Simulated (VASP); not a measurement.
A run of VASP 6.6.1:

File INCAR:

```
PREC = Accurate
ENCUT = 600
EDIFF = 1E-6
ISMEAR = 0
SIGMA = 0.1
LREAL = False
LASPH = True
NELM = 120
ALGO = Normal
ISIF = 2
LWAVE = False
LCHARG = True
GGA = PE
LELF = True
LVHAR = True
NBANDS = 15
GGA_COMPAT = False
```

Contents of KPOINTS:

```
Automatic mesh
0
Gamma
  16 16 16
```

POSCAR

```
TaN
1.0
    0.0000000000      2.2081601001      2.2081601001
    2.2081601001      0.0000000000      2.2081601001
    2.2081601001      2.2081601001      0.0000000000
Ta N
1 1
Direct
    0.0000000000      0.0000000000      0.0000000000
    0.5000000000      0.5000000000      0.5000000000
```

Potentials or basis: VASP PAW PBE potentials, release 64 (Ta_pv, N).

Run with:

```bash
$ cat potpaw_PBE.64/Ta_pv/POTCAR potpaw_PBE.64/N/POTCAR > POTCAR
$ mpirun -np 1 vasp_std > vasp.out
```

Hardware: 1 thread of Intel Xeon 8481C, on a shared host.

Task: Estimate the wall time of this run.

Result: Run time: 88 s on 1 thread of Intel Xeon 8481C, with other jobs on the host, peak memory 0.2 GiB. Counts: scf iterations 13, k points 145.
